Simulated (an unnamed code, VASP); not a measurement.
Two plane-wave programs on FeO

```
CELL_PARAMETERS angstrom
0.00000 2.15540 2.15540
2.15540 0.00000 2.15540
2.15540 2.15540 0.00000
ATOMIC_POSITIONS crystal
Fe 0.00000 0.00000 0.00000
O 0.50000 0.50000 0.50000
```

Alike in both runs: task single point; functional PBE; k mesh 11 × 11 × 11; occupations gaussian, width 0.029 eV; collinear spin.

|  | VASP | unnamed code |
| --- | --- | --- |
| version | VASP 6.6.1 | unnamed code |
| potentials or method | VASP PAW PBE potentials, release 64 (Fe_sv, O) | unnamed-code PAW |
| plane-wave cutoff (eV) | 700 | 420 |
| valence electrons in the cell | 22 | 22 |

```csv
,VASP,unnamed code,unnamed code less VASP
gap on the k mesh at the Fermi level (eV),none,none,-
pressure (GPa),-1.4,-0.3,+1.13
net moment per atom (μB),2.00,2.00,0.000
size of the moment on the site where the two differ most (μB),3.48,3.45,-0.028
```

Site moments also hang on the region over which each program counts them. A gap of «none» marks a metal or a gap that the smearing closes.

Cost of the runs:

- unnamed code: 3 s of wall time on 2 threads of an Arm Neoverse V1, started by `dft run input.yaml --threads 2 --pin off --max-ram 5632MiB --backend cpu --events-out ev --progress --plain --runs-dir out`.

Each run was timed once on a host shared with other jobs, which can slow it. A time includes anything else that the run computed. The unnamed code was a development build.
